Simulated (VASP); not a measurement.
# LiNbO2 (I-4m2) in VASP: single point with PBE

Aim: the single point of LiNbO2 with PBE.

Everything below comes from runs of VASP 6.6.1. Logs are shortened: lines on timing, memory, paths and dates and some standing lists are left out, and cuts for length are marked.

## 1. The cell of the first run

It takes space group I-4m2 (No. 119, tetragonal). The conventional cell has a = 3.800 Å, b = 3.800 Å, c = 7.528 Å, α = 90.00°, β = 90.00°, γ = 90.00°. Within 3.5 Å of Li (site symmetry -4m2) lie 4 Nb at 2.67 Å and 8 O at 2.67 to 2.69 Å. Within 3.5 Å of Nb (site symmetry -4m2) lie 4 Li at 2.67 Å and 8 O at 2.67 to 2.69 Å. O (site symmetry -4m2) has 4 Li at 2.67 Å and 4 O at 2.67 Å and 4 Nb at 2.69 Å within 3.5 Å. Within 3.5 Å of O (site symmetry -4m2) lie 4 Nb at 2.67 Å and 4 O at 2.67 Å and 4 Li at 2.69 Å.

## 2. Single point, PBE

Contents of INCAR:

```
PREC = Accurate
ENCUT = 520
EDIFF = 1E-7
ISMEAR = 0
SIGMA = 0.1
LREAL = F
LASPH = T
NELM = 100
ALGO = Normal
ISIF = 2
LWAVE = F
LCHARG = F
GGA = PE
NBANDS = 22
```

Contents of KPOINTS:

```
Automatic mesh
0
Gamma
  6 6 6
```

Contents of POSCAR:

```
LiNbO2
1.0
   -1.9001001900      1.9001001900      3.7640891900
    1.9001001900     -1.9001001900      3.7640891900
    1.9001001900      1.9001001900     -3.7640891900
Li Nb O
1 1 2
Direct
    0.0000000000      0.0000000000      0.0000000000
    0.2500000000      0.7500000000      0.5000000000
    0.7500000000      0.2500000000      0.5000000000
    0.5000000000      0.5000000000      0.0000000000
```

Potentials or basis: VASP PAW PBE potentials, release 64 (Li_sv, Nb_sv, O).

The run is started by

```console
$ cat potpaw_PBE.64/Li_sv/POTCAR potpaw_PBE.64/Nb_sv/POTCAR potpaw_PBE.64/O/POTCAR > POTCAR
$ mpirun -np 1 vasp_std > vasp.out
```

OUTCAR:

```text
PREC = Accurate
   ENCUT = 520
   EDIFF = 1E-7
   ISMEAR = 0
   LREAL = F
   LASPH = T
   NELM = 100
   ISIF = 2
   GGA = PE

 ion  position               nearest neighbor table
   1  0.000  0.000  0.000-   2 2.67   2 2.67   2 2.67   2 2.67
   2  0.250  0.750  0.500-   1 2.67   1 2.67   1 2.67   1 2.67
   3  0.750  0.250  0.500-
   4  0.500  0.500  0.000-

  LATTYP: Found a body centered tetragonal cell.
 ALAT       =     3.8002003800
 C/A-ratio  =     1.9809951127

  Lattice vectors:

 A1 = (  -1.9001001900,   1.9001001900,   3.7640891900)
 A2 = (   1.9001001900,  -1.9001001900,   3.7640891900)
 A3 = (   1.9001001900,   1.9001001900,  -3.7640891900)

Analysis of symmetry for initial positions (statically):
=====================================================================
 Subroutine PRICEL returns:
 Original cell was already a primitive cell.

 Routine SETGRP: Setting up the symmetry group for a
 body centered tetragonal supercell.

 Subroutine GETGRP returns: Found  8 space group operations
 (whereof  8 operations were pure point group operations)
 out of a pool of 16 trial point group operations.

The static configuration has the point symmetry D_2d.

Analysis of symmetry for dynamics (positions and initial velocities):
=====================================================================
 Subroutine PRICEL returns:
 Original cell was already a primitive cell.

 Routine SETGRP: Setting up the symmetry group for a
 body centered tetragonal supercell.

 Subroutine GETGRP returns: Found  8 space group operations
 (whereof  8 operations were pure point group operations)
 out of a pool of 16 trial point group operations.

The dynamic configuration has the point symmetry D_2d.

 Subroutine INISYM returns: Found  8 space group operations
 (whereof  8 operations are pure point group operations),
 and found     1 'primitive' translations

----------------------------------------------------------------------------------------

                                     Primitive cell

  volume of cell :      54.3592

  direct lattice vectors                    reciprocal lattice vectors
    -1.900100190  1.900100190  3.764089190     0.000000000  0.263144019  0.132834259
     1.900100190 -1.900100190  3.764089190     0.263144019  0.000000000  0.132834259
     1.900100190  1.900100190 -3.764089190     0.263144019  0.263144019  0.000000000

  length of vectors
     4.624838256  4.624838256  4.624838256     0.294770614  0.294770614  0.372141840

  position of ions in fractional coordinates (direct lattice)
     0.000000000  0.000000000  0.000000000
     0.250000000  0.750000000  0.500000000
     0.750000000  0.250000000  0.500000000
     0.500000000  0.500000000  0.000000000

  ion indices of the primitive-cell ions
   primitive index   ion index
                 1           1
                 2           2
                 3           3
                 4           4

----------------------------------------------------------------------------------------

 KPOINTS: Automatic mesh

Automatic generation of k-mesh.
 Grid dimensions read from file:
 generate k-points for:    6    6    6

 Generating k-lattice:

  Cartesian coordinates                     Fractional coordinates (reciprocal lattice)
     0.000000000  0.043857336  0.022139043     0.166666667  0.000000000  0.000000000
     0.043857336  0.000000000  0.022139043     0.000000000  0.166666667  0.000000000
     0.043857336  0.043857336  0.000000000     0.000000000  0.000000000  0.166666667

  Length of vectors
     0.049128436  0.049128436  0.062023640

  Shift w.r.t. Gamma in fractional coordinates (k-lattice)
     0.000000000  0.000000000  0.000000000

 Subroutine IBZKPT returns following result:
 ===========================================

 Found     30 irreducible k-points:

 Following reciprocal coordinates:
            Coordinates               Weight
  0.000000  0.000000  0.000000      1.000000
  0.166667 -0.000000  0.000000      8.000000
  0.333333 -0.000000  0.000000      8.000000
  0.500000 -0.000000  0.000000      4.000000
  0.166667  0.166667  0.000000      8.000000
  0.333333  0.166667  0.000000     16.000000
[... 16 lines left out ...]
 -0.333333 -0.333333  0.166667      8.000000
 -0.166667 -0.333333  0.166667      8.000000
 [... further k-points ...]
   k-points           NKPTS =     30   k-points in BZ     NKDIM =     30   number of bands    NBANDS=     22
   number of dos      NEDOS =    301   number of ions     NIONS =      4
   total plane-waves  NPLWV =  46656
   dimension x,y,z NGX =    36 NGY =   36 NGZ =   36
   dimension x,y,z NGXF=    72 NGYF=   72 NGZF=   72
   ions per type =               1   1   2
   NGX,Y,Z   is equivalent  to a cutoff of  12.94, 12.94, 12.94 a.u.
   NGXF,Y,Z  is equivalent  to a cutoff of  25.88, 25.88, 25.88 a.u.
 SYSTEM =  unknown system
   PREC   = accura    normal or accurate (medium, high low for compatibility)
   ISTART =      0    job   : 0-new  1-cont  2-samecut
   ICHARG =      2    charge: 1-file 2-atom 10-const
   ISPIN  =      1    spin polarized calculation?
   LNONCOLLINEAR =      F non collinear calculations
   LSORBIT =      F    spin-orbit coupling
   LASPH  =      T    aspherical Exc in radial PAW
   ENCUT  =  520.0 eV  38.22 Ry    6.18 a.u.   8.60  8.60  8.60*2*pi/ulx,y,z
   NELM   =    100;   NELMIN=  2; NELMDL= -5     # of ELM steps
   EDIFF  = 0.1E-06   stopping-criterion for ELM
   LREAL  =      F    real-space projection
   EDIFFG = 0.1E-05   stopping-criterion for IOM
   NSW    =      0    number of steps for IOM
   IBRION =     -1    ionic relax: 0-MD 1-quasi-New 2-CG
   NFREE  =      0    steps in history (QN), initial steepest desc. (CG)
   ISIF   =      2    stress and relaxation
   ISYM   =      2    0-nonsym 1-usesym 2-fastsym
   POTIM  = 0.5000    time-step for ionic-motion
   TEBEG  =    0.0;   TEEND  =   0.0 temperature during run
   PSTRESS=    0.0 pullay stress
   NELECT =      28.0000    total number of electrons
   NUPDOWN=      -1.0000    fix difference up-down
   EMIN   =  10.00;   EMAX   =-10.00  energy-range for DOS
   EFERMI =   0.00;   METHOD = LEGACY
   ISMEAR =     0;   SIGMA  =   0.10  broadening in eV -4-tet -1-fermi 0-gaus
   EFERMI_NEDOS =   21; number of points for ismear=-14 and -15
   IALGO  =     38    algorithm
   IMIX   =      4    mixing-type and parameters
     AMIX     =   0.40;   BMIX     =  1.00
     AMIX_MAG =   1.60;   BMIX_MAG =  1.00
  volume/ion in A,a.u.               =      13.59        91.71
  Fermi-wavevector in a.u.,A,eV,Ry     =   1.312310  2.479907 23.431387  1.722158
  Thomas-Fermi vector in A             =   2.442711
   LORBIT       =      0    0 simple, 1 ext, 2 COOP (PROOUT), +10 PAW based schemes
   GGA     = PE    functional components
   LHFCALC =     F    Hartree Fock is set to
   AEXX    =    0.0000 exact exchange contribution
   IVDW    =     0    specifies the selected vdW correction
   LEPSILON=     F    determine dielectric tensor
   LRPA    =     F    only Hartree local field effects (RPA)
 non-spin polarized calculation
 Gauss-broadening in eV      SIGMA  =   0.10
  energy-cutoff  :      520.00
  volume of cell :       54.36
 maximum number of plane-waves:      1477
 NGX is ok and might be reduce to    36
   NGX = 17   NGY = 17   NGZ = 17

 number of electron      28.0000002 magnetization

 Free energy of the ion-electron system (eV)
  ---------------------------------------------------
  ext. energy  EPLUGINS =         0.00000000
  ---------------------------------------------------
  free energy    TOTEN  =       -22.43026147 eV

  energy without entropy =      -22.40381857  energy(sigma->0) =      -22.41704002

 E-fermi :   5.1698     XC(G=0): -10.3127

 val. band max:        5.1426242989   @ k =   0.1667  -0.0000   0.0000
 cond. band min:       5.1749663997   @ k =   0.5000   0.5000   0.1667
 fundamental gap:      0.0323421008
 Fermi energy:         5.1697800529

 k-point     1 :       0.0000    0.0000    0.0000
  band No.  band energies     occupation
      1     -51.3676      2.00000
      2     -41.7634      2.00000
      3     -27.3190      2.00000
      4     -27.3148      2.00000
      5     -27.3148      2.00000
      6     -12.9193      2.00000
[... 14 lines left out ...]
     21      14.9784      0.00000
     22      14.9784      0.00000

 k-point     2 :       0.1667   -0.0000    0.0000
  band No.  band energies     occupation
      1     -51.3669      2.00000
      2     -41.7635      2.00000
      3     -27.3286      2.00000
      4     -27.3192      2.00000
      5     -27.3138      2.00000
      6     -12.8268      2.00000
[... 14 lines left out ...]
     21      13.8695      0.00000
     22      14.4646      0.00000

 k-point     3 :       0.3333   -0.0000    0.0000
  band No.  band energies     occupation
      1     -51.3654      2.00000
      2     -41.7637      2.00000
      3     -27.3560      2.00000
      4     -27.3195      2.00000
      5     -27.3119      2.00000
      6     -12.6116      2.00000
[... 14 lines left out ...]
     21      12.2243      0.00000
     22      13.5997      0.00000

 k-point     4 :       0.5000   -0.0000    0.0000
  band No.  band energies     occupation
      1     -51.3647      2.00000
      2     -41.7638      2.00000
      3     -27.3696      2.00000
      4     -27.3197      2.00000
      5     -27.3110      2.00000
      6     -12.4744      2.00000
[... 14 lines left out ...]
     21      11.3690      0.00000
     22      13.2120      0.00000

 k-point     5 :       0.1667    0.1667    0.0000
  band No.  band energies     occupation
      1     -51.3661      2.00000
      2     -41.7637      2.00000
      3     -27.3289      2.00000
      4     -27.3264      2.00000
      5     -27.3198      2.00000
      6     -12.7046      2.00000
[... 14 lines left out ...]
     21      13.4155      0.00000
     22      13.6748      0.00000

 k-point     6 :       0.3333    0.1667    0.0000
  band No.  band energies     occupation
      1     -51.3647      2.00000
      2     -41.7638      2.00000
      3     -27.3544      2.00000
      4     -27.3250      2.00000
      5     -27.3195      2.00000
      6     -12.4984      2.00000
[... 14 lines left out ...]
     21      12.1079      0.00000
     22      13.0434      0.00000

 k-point     7 :       0.5000    0.1667    0.0000
  band No.  band energies     occupation
      1     -51.3641      2.00000
      2     -41.7638      2.00000
      3     -27.3673      2.00000
      4     -27.3235      2.00000
      5     -27.3185      2.00000
      6     -12.4335      2.00000
[... 324 lines left out ...]
      6     -12.2392      2.00000
[... 14 lines left out ...]
     21      11.7399      0.00000
     22      12.2505      0.00000

 k-point    21 :      -0.3333    0.5000    0.1667
  band No.  band energies     occupation
      1     -51.3646      2.00000
      2     -41.7641      2.00000
      3     -27.3548      2.00000
      4     -27.3258      2.00000
      5     -27.3214      2.00000
      6     -12.3400      2.00000
[... 14 lines left out ...]
     21      11.7372      0.00000
     22      12.7790      0.00000

 k-point    22 :      -0.1667    0.5000    0.1667
  band No.  band energies     occupation
      1     -51.3653      2.00000
      2     -41.7641      2.00000
      3     -27.3566      2.00000
      4     -27.3222      2.00000
      5     -27.3125      2.00000
      6     -12.4569      2.00000
[... 14 lines left out ...]
     21      11.8730      0.00000
     22      13.2382      0.00000

 k-point    23 :      -0.3333   -0.3333    0.1667
  band No.  band energies     occupation
      1     -51.3658      2.00000
      2     -41.7642      2.00000
      3     -27.3301      2.00000
      4     -27.3277      2.00000
      5     -27.3232      2.00000
      6     -12.4907      2.00000
[... 14 lines left out ...]
     21      12.9369      0.00000
     22      13.2398      0.00000

 k-point    24 :      -0.1667   -0.3333    0.1667
  band No.  band energies     occupation
      1     -51.3666      2.00000
      2     -41.7640      2.00000
      3     -27.3299      2.00000
      4     -27.3230      2.00000
      5     -27.3147      2.00000
      6     -12.6611      2.00000
[... 14 lines left out ...]
     21      13.4469      0.00000
     22      13.9184      0.00000

 [... further k-points ...]
[... 5 lines left out ...]
  --------------------------------------------------------------------------------------
  -------------------------------------------------------------------------------------
  Total      -13.3499404    -13.3499404     -1.0717489      0.0000000      0.0000000      0.0000000
  in kB     -393.4748794   -393.4748794    -31.5886260      0.0000000      0.0000000      0.0000000
  external PRESSURE =    -272.8461283 kB  Pullay stress =       0.0000000 kB

 VOLUME and BASIS-vectors are now :
 -----------------------------------------------------------------------------
  energy-cutoff  :      520.00
  volume of cell :       54.36
      direct lattice vectors                 reciprocal lattice vectors
    -1.900100190  1.900100190  3.764089190     0.000000000  0.263144019  0.132834259
     1.900100190 -1.900100190  3.764089190     0.263144019  0.000000000  0.132834259
     1.900100190  1.900100190 -3.764089190     0.263144019  0.263144019  0.000000000

 POSITION                                       TOTAL-FORCE (eV/Angst)
 -----------------------------------------------------------------------------------
      0.00000      0.00000      0.00000        -0.000000      0.000000     -0.000000
      1.90010     -0.00000      1.88204        -0.000000      0.000000      0.000000
     -0.00000      1.90010      1.88204        -0.000000      0.000000     -0.000000
      0.00000      0.00000      3.76409         0.000000     -0.000000     -0.000000
 -----------------------------------------------------------------------------------
    total drift:                                0.000000     -0.000000     -0.000000

  FREE ENERGIE OF THE ION-ELECTRON SYSTEM (eV)
  ---------------------------------------------------
  free  energy   TOTEN  =       -22.4302614738 eV

  energy  without entropy=      -22.4038185707  energy(sigma->0) =      -22.41704002
```

It took 78 s on 1 thread of AMD EPYC 7R13 (Zen 3), shared host; peak memory 0.19 GiB.

Results:

```
Free energy            : -22.4303 eV
Band gap on the k mesh : zero (band 14 reaches 5.39 eV, above the bottom of band 15 at 4.84 eV)
```

Caveat: the k points lie up to 0.39 Å⁻¹ apart; the cutoff is under 1.25 times the usual one of these potentials, so pressure, stress and relaxed cells hold a basis-set (Pulay) error.
